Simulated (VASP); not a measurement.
# AlNi2 (P-3m1) in VASP: single point with r2SCAN

Aim: the single point of AlNi2 with r2SCAN.

Program: VASP 6.6.1. These are calculated values, not measurements. Logs are shortened: lines on timing, memory, paths and dates and some standing lists are left out, and cuts for length are marked.

### Step 1. The cell of the first run

Symmetry: P-3m1, No. 164, trigonal system. The conventional cell has a = 3.979 Å, b = 3.979 Å, c = 4.909 Å, α = 90.00°, β = 90.00°, γ = 120.00°. Within 3.1 Å of Al (site symmetry 3m) lie 11 Ni at 2.38 to 2.76 Å and 3 Al at 2.96 Å. Ni (site symmetry 3m) has 5 Al at 2.38 to 2.48 Å and 9 Ni at 2.47 to 2.93 Å within 3.1 Å. Ni (site symmetry -3m) has 8 Ni at 2.45 to 2.47 Å and 6 Al at 2.76 Å within 3.2 Å. Ni (site symmetry -3m) has 8 Ni at 2.45 to 2.77 Å and 6 Al at 2.48 Å within 3.2 Å.

### Step 2. Single point, r2SCAN

Input file POSCAR:

```
AlNi2
1.0
    3.9786660831      0.0000000000      0.0000000000
   -1.9893330415      3.4456259011      0.0000000000
    0.0000000000      0.0000000000      4.9093310457
Al Ni
2 4
Direct
    0.3333333333      0.6666666667      0.1899341771
    0.6666666667      0.3333333333      0.8100658229
    0.3333333333      0.6666666667      0.6853320860
    0.6666666667      0.3333333333      0.3146679140
    0.0000000000      0.0000000000      0.5000000000
    0.0000000000      0.0000000000      0.0000000000
```

Input file INCAR.step1:

```
ALGO = Normal
EDIFF = 1E-4
ENCUT = 520
GGA = PE
ISMEAR = 0
LASPH = T
LCHARG = F
LREAL = F
LWAVE = T
NBANDS = 32
NELM = 80
PREC = Accurate
SIGMA = 0.1
```

Input file INCAR.step2:

```
ALGO = Normal
EDIFF = 1E-7
ENCUT = 520
ISIF = 2
ISMEAR = 0
ISTART = 1
LASPH = T
LCHARG = F
LMIXTAU = T
LREAL = F
LWAVE = F
METAGGA = R2SCAN
NBANDS = 32
NELM = 80
PREC = Accurate
SIGMA = 0.1
```

Input file KPOINTS:

```
k-points
0
Gamma
  12 12 8
```

Potentials or basis: VASP PAW PBE potentials, release 64 (Al, Ni).

Launch:

```sh
> cat potpaw_PBE.64/Al/POTCAR potpaw_PBE.64/Ni/POTCAR > POTCAR
> cp INCAR.step1 INCAR
> mpirun -np 1 vasp_std > vasp.out
> cp INCAR.step2 INCAR
> mpirun -np 1 vasp_std > vasp.out
```

OUTCAR:

```text
EDIFF = 1E-7
   ENCUT = 520
   ISIF = 2
   ISMEAR = 0
   ISTART = 1
   LASPH = T
   LREAL = F
   METAGGA = R2SCAN
   NELM = 80
   PREC = Accurate

 ion  position               nearest neighbor table
   1  0.333  0.667  0.190-   4 2.38   4 2.38   4 2.38   3 2.43   3 2.48   6 2.48   6 2.48   6 2.48
                             5 2.76   5 2.76   5 2.76   2 2.96   2 2.96   2 2.96
   2  0.667  0.333  0.810-   3 2.38   3 2.38   3 2.38   4 2.43   4 2.48   6 2.48   6 2.48   6 2.48
                             5 2.76   5 2.76   5 2.76   1 2.96   1 2.96   1 2.96
   3  0.333  0.667  0.685-   2 2.38   2 2.38   2 2.38   1 2.43   5 2.47   5 2.47   5 2.47   1 2.48
                             6 2.77   6 2.77   6 2.77   4 2.93   4 2.93   4 2.93
   4  0.667  0.333  0.315-   1 2.38   1 2.38   1 2.38   2 2.43   5 2.47   5 2.47   5 2.47   2 2.48
                             6 2.77   6 2.77   6 2.77   3 2.93   3 2.93   3 2.93
   5  0.000  0.000  0.500-   6 2.45   6 2.45   3 2.47   4 2.47   3 2.47   4 2.47   4 2.47   3 2.47
                             1 2.76   2 2.76   1 2.76   2 2.76   1 2.76   2 2.76
   6  0.000  0.000  0.000-   5 2.45   5 2.45   1 2.48   2 2.48   1 2.48   2 2.48   2 2.48   1 2.48
                             3 2.77   4 2.77   4 2.77   3 2.77   4 2.77   3 2.77

  LATTYP: Found a hexagonal cell.
 ALAT       =     3.9786660831
 C/A-ratio  =     1.2339138151

  Lattice vectors:

 A1 = (   3.9786660831,   0.0000000000,   0.0000000000)
 A2 = (  -1.9893330415,   3.4456259011,   0.0000000000)
 A3 = (   0.0000000000,   0.0000000000,   4.9093310457)

Analysis of symmetry for initial positions (statically):
=====================================================================
 Subroutine PRICEL returns:
 Original cell was already a primitive cell.

 Routine SETGRP: Setting up the symmetry group for a
 hexagonal supercell.

 Subroutine GETGRP returns: Found 12 space group operations
 (whereof 12 operations were pure point group operations)
 out of a pool of 24 trial point group operations.

The static configuration has the point symmetry D_3d.

Analysis of symmetry for dynamics (positions and initial velocities):
=====================================================================
 Subroutine PRICEL returns:
 Original cell was already a primitive cell.

 Routine SETGRP: Setting up the symmetry group for a
 hexagonal supercell.

 Subroutine GETGRP returns: Found 12 space group operations
 (whereof 12 operations were pure point group operations)
 out of a pool of 24 trial point group operations.

The dynamic configuration has the point symmetry D_3d.

 Subroutine INISYM returns: Found 12 space group operations
 (whereof 12 operations are pure point group operations),
 and found     1 'primitive' translations

----------------------------------------------------------------------------------------

                                     Primitive cell

  volume of cell :      67.3020

  direct lattice vectors                    reciprocal lattice vectors
     3.978666083  0.000000000  0.000000000     0.251340519  0.145111517  0.000000000
    -1.989333041  3.445625901  0.000000000     0.000000000  0.290223033  0.000000000
     0.000000000  0.000000000  4.909331046     0.000000000  0.000000000  0.203693740

  length of vectors
     3.978666083  3.978666083  4.909331046     0.290223033  0.290223033  0.203693740

  position of ions in fractional coordinates (direct lattice)
     0.333333333  0.666666667  0.189934177
     0.666666667  0.333333333  0.810065823
     0.333333333  0.666666667  0.685332086
     0.666666667  0.333333333  0.314667914
     0.000000000  0.000000000  0.500000000
     0.000000000  0.000000000  0.000000000

  ion indices of the primitive-cell ions
   primitive index   ion index
                 1           1
                 2           2
                 3           3
                 4           4
                 5           5
                 6           6

----------------------------------------------------------------------------------------

 KPOINTS: k-points

Automatic generation of k-mesh.
 Grid dimensions read from file:
 generate k-points for:   12   12    8

 Generating k-lattice:

  Cartesian coordinates                     Fractional coordinates (reciprocal lattice)
     0.020945043  0.012092626  0.000000000     0.083333333  0.000000000  0.000000000
     0.000000000  0.024185253  0.000000000     0.000000000  0.083333333  0.000000000
     0.000000000  0.000000000  0.025461717     0.000000000  0.000000000  0.125000000

  Length of vectors
     0.024185253  0.024185253  0.025461717

  Shift w.r.t. Gamma in fractional coordinates (k-lattice)
     0.000000000  0.000000000  0.000000000

 Subroutine IBZKPT returns following result:
 ===========================================

 Found    131 irreducible k-points:

 Following reciprocal coordinates:
            Coordinates               Weight
  0.000000  0.000000  0.000000      1.000000
  0.083333  0.000000  0.000000      6.000000
  0.166667  0.000000  0.000000      6.000000
  0.250000  0.000000  0.000000      6.000000
  0.333333  0.000000  0.000000      6.000000
  0.416667  0.000000  0.000000      6.000000
[... 16 lines left out ...]
  0.166667  0.000000  0.125000      6.000000
  0.000000  0.166667  0.125000      6.000000
 [... further k-points ...]
   k-points           NKPTS =    131   k-points in BZ     NKDIM =    131   number of bands    NBANDS=     32
   number of dos      NEDOS =    301   number of ions     NIONS =      6
   total plane-waves  NPLWV =  36000
   dimension x,y,z NGX =    30 NGY =   30 NGZ =   40
   dimension x,y,z NGXF=    60 NGYF=   60 NGZF=   80
   ions per type =               2   4
   NGX,Y,Z   is equivalent  to a cutoff of  12.54, 12.54, 13.55 a.u.
   NGXF,Y,Z  is equivalent  to a cutoff of  25.07, 25.07, 27.09 a.u.
 SYSTEM =  unknown system
   PREC   = accura    normal or accurate (medium, high low for compatibility)
   ISTART =      1    job   : 0-new  1-cont  2-samecut
   ICHARG =      0    charge: 1-file 2-atom 10-const
   ISPIN  =      1    spin polarized calculation?
   LNONCOLLINEAR =      F non collinear calculations
   LSORBIT =      F    spin-orbit coupling
   LASPH  =      T    aspherical Exc in radial PAW
   ENCUT  =  520.0 eV  38.22 Ry    6.18 a.u.   7.40  7.40  9.13*2*pi/ulx,y,z
   NELM   =     80;   NELMIN=  2; NELMDL=  0     # of ELM steps
   EDIFF  = 0.1E-06   stopping-criterion for ELM
   LREAL  =      F    real-space projection
   EDIFFG = 0.1E-05   stopping-criterion for IOM
   NSW    =      0    number of steps for IOM
   IBRION =     -1    ionic relax: 0-MD 1-quasi-New 2-CG
   NFREE  =      0    steps in history (QN), initial steepest desc. (CG)
   ISIF   =      2    stress and relaxation
   ISYM   =      2    0-nonsym 1-usesym 2-fastsym
   POTIM  = 0.5000    time-step for ionic-motion
   TEBEG  =    0.0;   TEEND  =   0.0 temperature during run
   PSTRESS=    0.0 pullay stress
   NELECT =      46.0000    total number of electrons
   NUPDOWN=      -1.0000    fix difference up-down
   EMIN   =  10.00;   EMAX   =-10.00  energy-range for DOS
   EFERMI =   0.00;   METHOD = LEGACY
   ISMEAR =     0;   SIGMA  =   0.10  broadening in eV -4-tet -1-fermi 0-gaus
   EFERMI_NEDOS =   21; number of points for ismear=-14 and -15
   IALGO  =     38    algorithm
   IMIX   =      4    mixing-type and parameters
     AMIX     =   0.40;   BMIX     =  1.00
     AMIX_MAG =   1.60;   BMIX_MAG =  1.00
  volume/ion in A,a.u.               =      11.22        75.70
  Fermi-wavevector in a.u.,A,eV,Ry     =   1.442065  2.725107 28.294010  2.079551
  Thomas-Fermi vector in A             =   2.560627
   LORBIT       =      0    0 simple, 1 ext, 2 COOP (PROOUT), +10 PAW based schemes
   METAGGA = R2SCAN    functional components
   LHFCALC =     F    Hartree Fock is set to
   AEXX    =    0.0000 exact exchange contribution
   IVDW    =     0    specifies the selected vdW correction
   LEPSILON=     F    determine dielectric tensor
   LRPA    =     F    only Hartree local field effects (RPA)
 non-spin polarized calculation
 Gauss-broadening in eV      SIGMA  =   0.10
  energy-cutoff  :      520.00
  volume of cell :       67.30
 maximum number of plane-waves:      1849
 NGX is ok and might be reduce to    30

 number of electron      46.0000019 magnetization

 Free energy of the ion-electron system (eV)
  ---------------------------------------------------
  ext. energy  EPLUGINS =         0.00000000
  ---------------------------------------------------
  free energy    TOTEN  =       -64.26673761 eV

  energy without entropy =      -64.25310427  energy(sigma->0) =      -64.25992094

 E-fermi :   9.8890     XC(G=0): -13.6311

 val. band max:        9.8885540871   @ k =  -0.1667   0.5000   0.1250
 cond. band min:       9.8965481016   @ k =   0.1667   0.1667   0.1250
 fundamental gap:      0.0079940145
 Fermi energy:         9.8889743633

 k-point     1 :       0.0000    0.0000    0.0000
  band No.  band energies     occupation
      1      -1.2247      2.00000
      2       4.3996      2.00000
      3       4.5319      2.00000
      4       5.8844      2.00000
      5       5.8844      2.00000
      6       6.4213      2.00000
[... 24 lines left out ...]
     31      17.1221      0.00000
     32      17.2706      0.00000

 k-point     2 :       0.0833    0.0000    0.0000
  band No.  band energies     occupation
      1      -1.1300      2.00000
      2       4.4038      2.00000
      3       4.5955      2.00000
      4       5.8917      2.00000
      5       5.9229      2.00000
      6       6.3882      2.00000
[... 24 lines left out ...]
     31      17.0552      0.00000
     32      17.7541      0.00000
[... 733 lines left out ...]
     31      17.3415      0.00000
     32      18.0631      0.00000

 k-point    24 :       0.0000    0.1667    0.1250
  band No.  band energies     occupation
      1      -0.7469      2.00000
      2       3.6977      2.00000
      3       5.0750      2.00000
      4       5.9196      2.00000
      5       6.0848      2.00000
      6       6.3328      2.00000
[... 24 lines left out ...]
     31      17.0994      0.00000
     32      17.4056      0.00000

 [... further k-points ...]
[... 5 lines left out ...]
  --------------------------------------------------------------------------------------
  -------------------------------------------------------------------------------------
  Total        0.0096080      0.0096080      0.0097697      0.0000000      0.0000000     -0.0000000
  in kB        0.2287255      0.2287255      0.2325762      0.0000000      0.0000000     -0.0000000
  external PRESSURE =       0.2300090 kB  Pullay stress =       0.0000000 kB

 VOLUME and BASIS-vectors are now :
 -----------------------------------------------------------------------------
  energy-cutoff  :      520.00
  volume of cell :       67.30
      direct lattice vectors                 reciprocal lattice vectors
     3.978666083  0.000000000  0.000000000     0.251340519  0.145111517  0.000000000
    -1.989333041  3.445625901  0.000000000     0.000000000  0.290223033  0.000000000
     0.000000000  0.000000000  4.909331046     0.000000000  0.000000000  0.203693740

 POSITION                                       TOTAL-FORCE (eV/Angst)
 -----------------------------------------------------------------------------------
     -0.00000      2.29708      0.93245        -0.000000      0.000000      0.003913
      1.98933      1.14854      3.97688         0.000000      0.000000     -0.003913
     -0.00000      2.29708      3.36452        -0.000000      0.000000     -0.001051
      1.98933      1.14854      1.54481         0.000000     -0.000000      0.001051
      0.00000      0.00000      2.45467         0.000000      0.000000      0.000000
      0.00000      0.00000      0.00000         0.000000      0.000000      0.000000
 -----------------------------------------------------------------------------------
    total drift:                                0.000000     -0.000000     -0.000000

  FREE ENERGIE OF THE ION-ELECTRON SYSTEM (eV)
  ---------------------------------------------------
  free  energy   TOTEN  =       -64.2667376052 eV

  energy  without entropy=      -64.2531042652  energy(sigma->0) =      -64.25992094
```

Run time: 19 min. Hardware: 1 thread of Intel Xeon Platinum 8488C (Sapphire Rapids), shared host; peak memory 0.35 GiB.

Results:

* Free energy: -64.2667 eV
* Pressure: 0.0 GPa
* Largest force: 0.004 eV/Å
* Band gap on the k mesh: zero (bands 23 and 24 overlap by 4.41 eV)

Forces in eV/Å, atoms in the order of the input:
```
Al   0.000  0.000  0.004
Al   0.000  0.000 -0.004
Ni   0.000  0.000 -0.001
Ni   0.000  0.000  0.001
Ni   0.000  0.000  0.000
Ni   0.000  0.000  0.000
```

Caveat: the PAW data sets were made with another functional, which shifts forces and pressure a little.
